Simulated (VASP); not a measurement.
# GaAs in VASP: further runs

GaAs is run at these levels: PBE+D3(BJ); tasks: single point.

All numbers are computed with VASP 6.6.1; they aren't measurements. Logs are shortened: lines on timing, memory, paths and dates and some standing lists are left out, and cuts for length are marked.

## Step 1: The cell of the first run

The cell holds a slab with vacuum, 2 atoms: a = 4.024 Å, b = 4.024 Å, c = 18.675 Å, α = 90.00°, β = 90.00°, γ = 120.00°.

## Step 2: Single point, PBE+D3(BJ)

File INCAR:

```
ALGO = Normal
DIPOL = 0.5 0.5 0.257
EDIFF = 1E-6
ENCUT = 400
GGA = PE
GGA_COMPAT = False
IDIPOL = 3
ISIF = 2
ISMEAR = 0
IVDW = 12
LASPH = True
LCHARG = False
LDIPOL = True
LREAL = False
LWAVE = False
NBANDS = 16
NELM = 120
NELMDL = -8
PREC = Accurate
SIGMA = 0.05
```

File KPOINTS:

```
k-points
0
Gamma
  9 9 1
```

File POSCAR:

```
GaAs
1.0
    4.0237047014      0.0000000000      0.0000000000
   -2.0118523507      3.4846304888      0.0000000000
    0.0000000000      0.0000000000     18.6749929291
Ga As
1 1
Direct
    0.3333333333      0.6666666667      0.2724229393
    0.6666666667      0.3333333333      0.2409639467
```

Potentials or basis: VASP PAW PBE potentials, release 64 (Ga_d, As).

On the command line:

```console
$ cat potpaw_PBE.64/Ga_d/POTCAR potpaw_PBE.64/As/POTCAR > POTCAR
$ mpirun -np 1 vasp_std > vasp.out
```

OUTCAR:

```text
EDIFF = 1E-6
   ENCUT = 400
   GGA = PE
   ISIF = 2
   ISMEAR = 0
   IVDW = 12
   LASPH = True
   LREAL = False
   NELM = 120
   NELMDL = -8
   PREC = Accurate
 IVDW          = 12

 ion  position               nearest neighbor table
   1  0.333  0.667  0.272-   2 2.40   2 2.40   2 2.40
   2  0.667  0.333  0.241-   1 2.40   1 2.40   1 2.40

  LATTYP: Found a hexagonal cell.
 ALAT       =     4.0237047014
 C/A-ratio  =     4.6412434100

  Lattice vectors:

 A1 = (   4.0237047014,   0.0000000000,   0.0000000000)
 A2 = (  -2.0118523507,   3.4846304888,   0.0000000000)
 A3 = (   0.0000000000,   0.0000000000,  18.6749929291)

Analysis of symmetry for initial positions (statically):
=====================================================================
 Subroutine PRICEL returns:
 Original cell was already a primitive cell.

 Routine SETGRP: Setting up the symmetry group for a
 hexagonal supercell.

 Subroutine GETGRP returns: Found  6 space group operations
 (whereof  6 operations were pure point group operations)
 out of a pool of 24 trial point group operations.

The static configuration has the point symmetry C_3v.

Analysis of symmetry for dynamics (positions and initial velocities):
=====================================================================
 Subroutine PRICEL returns:
 Original cell was already a primitive cell.

 Routine SETGRP: Setting up the symmetry group for a
 hexagonal supercell.

 Subroutine GETGRP returns: Found  6 space group operations
 (whereof  6 operations were pure point group operations)
 out of a pool of 24 trial point group operations.

The dynamic configuration has the point symmetry C_3v.

 Subroutine INISYM returns: Found  6 space group operations
 (whereof  6 operations are pure point group operations),
 and found     1 'primitive' translations

----------------------------------------------------------------------------------------

                                     Primitive cell

  volume of cell :     261.8444

  direct lattice vectors                    reciprocal lattice vectors
     4.023704701  0.000000000  0.000000000     0.248527184  0.143487237  0.000000000
    -2.011852351  3.484630489  0.000000000     0.000000000  0.286974474  0.000000000
     0.000000000  0.000000000 18.674992929     0.000000000  0.000000000  0.053547544

  length of vectors
     4.023704701  4.023704701 18.674992929     0.286974474  0.286974474  0.053547544

  position of ions in fractional coordinates (direct lattice)
     0.333333333  0.666666667  0.272422939
     0.666666667  0.333333333  0.240963947

  ion indices of the primitive-cell ions
   primitive index   ion index
                 1           1
                 2           2

----------------------------------------------------------------------------------------

 KPOINTS: k-points

Automatic generation of k-mesh.
 Grid dimensions read from file:
 generate k-points for:    9    9    1

 Generating k-lattice:

  Cartesian coordinates                     Fractional coordinates (reciprocal lattice)
     0.027614132  0.015943026  0.000000000     0.111111111  0.000000000  0.000000000
     0.000000000  0.031886053  0.000000000     0.000000000  0.111111111  0.000000000
     0.000000000  0.000000000  0.053547544     0.000000000  0.000000000  1.000000000

  Length of vectors
     0.031886053  0.031886053  0.053547544

  Shift w.r.t. Gamma in fractional coordinates (k-lattice)
     0.000000000  0.000000000  0.000000000

 Subroutine IBZKPT returns following result:
 ===========================================

 Found     12 irreducible k-points:

 Following reciprocal coordinates:
            Coordinates               Weight
  0.000000  0.000000  0.000000      1.000000
  0.111111  0.000000  0.000000      6.000000
  0.222222  0.000000  0.000000      6.000000
  0.333333  0.000000  0.000000      6.000000
  0.444444  0.000000  0.000000      6.000000
  0.111111  0.111111  0.000000      6.000000
  0.222222  0.111111  0.000000     12.000000
  0.333333  0.111111  0.000000     12.000000
  0.444444  0.111111  0.000000      6.000000
  0.222222  0.222222  0.000000      6.000000
  0.333333  0.222222  0.000000     12.000000
  0.333333  0.333333  0.000000      2.000000
   k-points           NKPTS =     12   k-points in BZ     NKDIM =     12   number of bands    NBANDS=     16
   number of dos      NEDOS =    301   number of ions     NIONS =      2
   total plane-waves  NPLWV =  98784
   dimension x,y,z NGX =    28 NGY =   28 NGZ =  126
   dimension x,y,z NGXF=    56 NGYF=   56 NGZF=  252
   ions per type =               1   1
   NGX,Y,Z   is equivalent  to a cutoff of  11.57, 11.57, 11.22 a.u.
   NGXF,Y,Z  is equivalent  to a cutoff of  23.14, 23.14, 22.43 a.u.
 SYSTEM =  unknown system
   PREC   = accura    normal or accurate (medium, high low for compatibility)
   ISTART =      0    job   : 0-new  1-cont  2-samecut
   ICHARG =      2    charge: 1-file 2-atom 10-const
   ISPIN  =      1    spin polarized calculation?
   LNONCOLLINEAR =      F non collinear calculations
   LSORBIT =      F    spin-orbit coupling
   LASPH  =      T    aspherical Exc in radial PAW
   ENCUT  =  400.0 eV  29.40 Ry    5.42 a.u.   6.56  6.56 30.45*2*pi/ulx,y,z
   NELM   =    120;   NELMIN=  2; NELMDL= -8     # of ELM steps
   EDIFF  = 0.1E-05   stopping-criterion for ELM
   LREAL  =      F    real-space projection
   EDIFFG = 0.1E-04   stopping-criterion for IOM
   NSW    =      0    number of steps for IOM
   IBRION =     -1    ionic relax: 0-MD 1-quasi-New 2-CG
   NFREE  =      0    steps in history (QN), initial steepest desc. (CG)
   ISIF   =      2    stress and relaxation
   ISYM   =      2    0-nonsym 1-usesym 2-fastsym
   POTIM  = 0.5000    time-step for ionic-motion
   TEBEG  =    0.0;   TEEND  =   0.0 temperature during run
   PSTRESS=    0.0 pullay stress
   NELECT =      18.0000    total number of electrons
   NUPDOWN=      -1.0000    fix difference up-down
   EMIN   =  10.00;   EMAX   =-10.00  energy-range for DOS
   EFERMI =   0.00;   METHOD = LEGACY
   ISMEAR =     0;   SIGMA  =   0.05  broadening in eV -4-tet -1-fermi 0-gaus
   EFERMI_NEDOS =   21; number of points for ismear=-14 and -15
   IALGO  =     38    algorithm
   IMIX   =      4    mixing-type and parameters
     AMIX     =   0.40;   BMIX     =  1.00
     AMIX_MAG =   1.60;   BMIX_MAG =  1.00
  volume/ion in A,a.u.               =     130.92       883.51
  Fermi-wavevector in a.u.,A,eV,Ry     =   0.670632  1.267312  6.119192  0.449748
  Thomas-Fermi vector in A             =   1.746209
   LORBIT       =      0    0 simple, 1 ext, 2 COOP (PROOUT), +10 PAW based schemes
   GGA     = PE    functional components
   LHFCALC =     F    Hartree Fock is set to
   AEXX    =    0.0000 exact exchange contribution
   IVDW    =    12    specifies the selected vdW correction
   LEPSILON=     F    determine dielectric tensor
   LRPA    =     F    only Hartree local field effects (RPA)
 non-spin polarized calculation
 Gauss-broadening in eV      SIGMA  =   0.05
  energy-cutoff  :      400.00
  volume of cell :      261.84
 maximum number of plane-waves:      4837
 NGX is ok and might be reduce to    28
   NGX = 13   NGY = 13   NGZ = 61

 number of electron      18.0000006 magnetization

 dipolmoment           0.000000      0.000000     -0.060206 electrons x Angstroem

 Free energy of the ion-electron system (eV)
  ---------------------------------------------------
  ext. energy  EPLUGINS =         0.00000000
  ---------------------------------------------------
  free energy    TOTEN  =        -7.46302324 eV

  energy without entropy =       -7.46302324  energy(sigma->0) =       -7.46302324

 E-fermi :  -3.4448     XC(G=0):  -2.3639

 val. band max:       -3.7071049117   @ k =   0.3333   0.3333   0.0000
 cond. band min:      -2.4870608536   @ k =   0.0000   0.0000   0.0000
 fundamental gap:      1.2200440581
 Fermi energy:        -3.4447993781

 k-point     1 :       0.0000    0.0000    0.0000
  band No.  band energies     occupation
      1     -18.1721      2.00000
      2     -18.0716      2.00000
      3     -18.0716      2.00000
      4     -18.0100      2.00000
      5     -18.0100      2.00000
      6     -14.8389      2.00000
[... 8 lines left out ...]
     15       1.5609      0.00000
     16       2.4876      0.00000

 k-point     2 :       0.1111    0.0000    0.0000
  band No.  band energies     occupation
      1     -18.1682      2.00000
      2     -18.0754      2.00000
      3     -18.0707      2.00000
      4     -18.0118      2.00000
      5     -18.0067      2.00000
      6     -14.7226      2.00000
[... 8 lines left out ...]
     15       1.8234      0.00000
     16       2.4998      0.00000

 k-point     3 :       0.2222    0.0000    0.0000
  band No.  band energies     occupation
      1     -18.1598      2.00000
      2     -18.0838      2.00000
      3     -18.0689      2.00000
      4     -18.0162      2.00000
      5     -17.9978      2.00000
      6     -14.3889      2.00000
[... 8 lines left out ...]
     15       2.7090      0.00000
     16       2.9584      0.00000

 k-point     4 :       0.3333    0.0000    0.0000
  band No.  band energies     occupation
      1     -18.1536      2.00000
      2     -18.0907      2.00000
      3     -18.0677      2.00000
      4     -18.0209      2.00000
      5     -17.9867      2.00000
      6     -13.9039      2.00000
[... 8 lines left out ...]
     15       4.0596      0.00000
     16       4.0887      0.00000
[... 96 lines left out ...]
 k-point    10 :       0.2222    0.2222    0.0000
  band No.  band energies     occupation
      1     -18.1472      2.00000
      2     -18.0941      2.00000
      3     -18.0693      2.00000
      4     -18.0209      2.00000
      5     -17.9854      2.00000
      6     -13.6469      2.00000
[... 8 lines left out ...]
     15       3.3235      0.00000
     16       3.5641      0.00000

 k-point    11 :       0.3333    0.2222    0.0000
  band No.  band energies     occupation
      1     -18.1431      2.00000
      2     -18.0966      2.00000
      3     -18.0701      2.00000
      4     -18.0221      2.00000
      5     -17.9821      2.00000
      6     -13.2751      2.00000
[... 8 lines left out ...]
     15       4.2182      0.00000
     16       4.3948      0.00000

 k-point    12 :       0.3333    0.3333    0.0000
  band No.  band energies     occupation
      1     -18.1393      2.00000
      2     -18.0983      2.00000
      3     -18.0710      2.00000
      4     -18.0218      2.00000
      5     -17.9825      2.00000
      6     -13.1305      2.00000
[... 8 lines left out ...]
     15       4.2822      0.00000
     16       4.3113      0.00000

------------------------ aborting loop because EDIFF is reached ----------------------------------------

 vacuum level on the upper side and lower side of the slab       (xc-potential included)        -0.395         0.276

 Edisp (eV)   -0.26615

 E8    (eV) :    -0.1266

  FORCE on cell =-STRESS in cart. coord.  units (eV):
  Direction    XX          YY          ZZ          XY          YZ          ZX
  --------------------------------------------------------------------------------------
  -------------------------------------------------------------------------------------
  Total       0.00144     0.00144    -0.04856    -0.00000     0.00000     0.00000
  in kB       0.00881     0.00881    -0.29713    -0.00000     0.00000     0.00000
  external pressure =       -0.09 kB  Pullay stress =        0.00 kB

 VOLUME and BASIS-vectors are now :
 -----------------------------------------------------------------------------
  energy-cutoff  :      400.00
  volume of cell :      261.84
      direct lattice vectors                 reciprocal lattice vectors
     4.023704701  0.000000000  0.000000000     0.248527184  0.143487237  0.000000000
    -2.011852351  3.484630489  0.000000000     0.000000000  0.286974474  0.000000000
     0.000000000  0.000000000 18.674992929     0.000000000  0.000000000  0.053547544

 POSITION                                       TOTAL-FORCE (eV/Angst)
 -----------------------------------------------------------------------------------
     -0.00000      2.32309      5.08750         0.000000      0.000000      0.013979
      2.01185      1.16154      4.50000        -0.000000     -0.000000     -0.013979
 -----------------------------------------------------------------------------------
    total drift:                                0.000005     -0.000003     -0.000517

  FREE ENERGIE OF THE ION-ELECTRON SYSTEM (eV)
  ---------------------------------------------------
  free  energy   TOTEN  =        -7.7291689272 eV

  energy  without entropy=       -7.7291689272  energy(sigma->0) =       -7.72916893

 vacuum level on the upper side and lower side of the slab         1.073         1.848
```

It took 83 s on 1 thread of Intel Xeon (Emerald Rapids), shared host; peak memory 0.31 GiB.

What came out:

| Item | Value |
| --- | --- |
| Free energy | -7.7292 eV |
| Largest force | 0.014 eV/Å |
| Band gap on the k mesh | 1.22 eV (least direct gap 1.31 eV) |
| Dispersion energy per atom | -0.133 eV |

Forces on the atoms (eV/Å):
```
Ga   0.000  0.000  0.014
As   0.000  0.000 -0.014
```

Levels at points of the mesh, in eV from the valence-band top:
```
           k point  band 5  band 6  band 7  band 8  band 9  band 10  band 11  band 12  band 13  band 14
(0.00, 0.00, 0.00)  -14.30  -11.13   -2.50   -0.09   -0.09     1.22     3.39     5.00     5.06     5.06
```

## Step 3: Single point, PBE+D3(BJ)

This run uses another cell than the first one.

File INCAR:

```
SYSTEM = GaAs
PREC = Accurate
ENCUT = 400
EDIFF = 1E-6
ISMEAR = 0
SIGMA = 0.05
LREAL = .False.
LASPH = .True.
NELM = 120
ALGO = Normal
ISIF = 2
LWAVE = .False.
LCHARG = .False.
LDIPOL = .True.
IDIPOL = 3
DIPOL = 0.5 0.5 0.267
GGA = PE
IVDW = 12
NBANDS = 16
GGA_COMPAT = .False.
NELMDL = -8
```

File KPOINTS:

```
Automatic mesh
0
Gamma
  9 9 1
  0 0 0
```

File POSCAR:

```
GaAs
1.0
    4.0237047074      0.0000000000      0.0000000000
   -2.0118523537      3.4846304939      0.0000000000
    0.0000000000      0.0000000000     16.0874965015
Ga As
1 1
Direct
    0.3333333333      0.6666666667      0.2851591297
    0.6666666667      0.3333333333      0.2486403027
```

Potentials or basis: VASP PAW PBE potentials, release 64 (Ga_d, As).

On the command line:

```console
$ cat potpaw_PBE.64/Ga_d/POTCAR potpaw_PBE.64/As/POTCAR > POTCAR
$ mpirun -np 1 vasp_std > vasp.out
```

Wall time 51 s (1 thread of Intel Xeon (Emerald Rapids), shared host); peak memory 0.29 GiB.

It converged, with:

- Free energy: -7.7295 eV
- Largest force: 0.014 eV/Å
- Band gap on the k mesh: 1.22 eV (least direct gap 1.31 eV)
- Dispersion energy per atom: -0.133 eV

Forces on the atoms (eV/Å):
```
Ga   0.000  0.000  0.014
As   0.000  0.000 -0.014
```

Levels at points of the mesh, in eV from the valence-band top:
| k point | band 7 | band 8 | band 9 | band 10 | band 11 | band 12 |
| --- | --- | --- | --- | --- | --- | --- |
| (0.00, 0.00, 0.00) | -2.50 | -0.09 | -0.09 | 1.22 | 3.39 | 5.06 |

## Step 4: Single point, PBE+D3(BJ)

File INCAR:

```
SYSTEM = GaAs
  ALGO = Normal
  DIPOL = 0.5 0.5 0.257
  EDIFF = 1E-6
  ENCUT = 400
  GGA = PE
  GGA_COMPAT = .FALSE.
  IDIPOL = 3
  ISIF = 2
  ISMEAR = 0
  IVDW = 12
  LASPH = .TRUE.
  LCHARG = .FALSE.
  LDIPOL = .TRUE.
  LREAL = .FALSE.
  LWAVE = .FALSE.
  NBANDS = 16
  NELM = 120
  NELMDL = -8
  PREC = Accurate
  SIGMA = 0.05
```

File KPOINTS:

```
k-points
0
G
  9 9 1
  0 0 0
```

File POSCAR:

```
GaAs
1.0
    4.0237047035      0.0000000000      0.0000000000
   -2.0118523518      3.4846304906      0.0000000000
    0.0000000000      0.0000000000     18.6749930131
Ga As
1 1
Direct
    0.3333333333      0.6666666667      0.2724229403
    0.6666666667      0.3333333333      0.2409639456
```

On the command line:

```console
$ cat potpaw_PBE.64/Ga_d/POTCAR potpaw_PBE.64/As/POTCAR > POTCAR
$ mpirun -np 1 vasp_std > vasp.out
```

Run time: 45 s. Hardware: 1 thread of Intel Xeon (Emerald Rapids), shared host; peak memory 0.31 GiB.

Results (log left out):

```yaml
Free_energy: -7.7292 eV
Largest_force: 0.014 eV/Å
Band_gap_on_the_k_mesh: 1.22 eV (least direct gap 1.31 eV)
Dispersion_energy_per_atom: -0.133 eV
```

Forces on the atoms (eV/Å):
```
Ga   0.000  0.000  0.014
As   0.000  0.000 -0.014
```

Levels at points of the mesh, in eV from the valence-band top:
```csv
k point,band 7,band 8,band 9,band 10,band 11,band 12
"(0.00, 0.00, 0.00)",-2.50,-0.09,-0.09,1.22,3.39,5.00
```
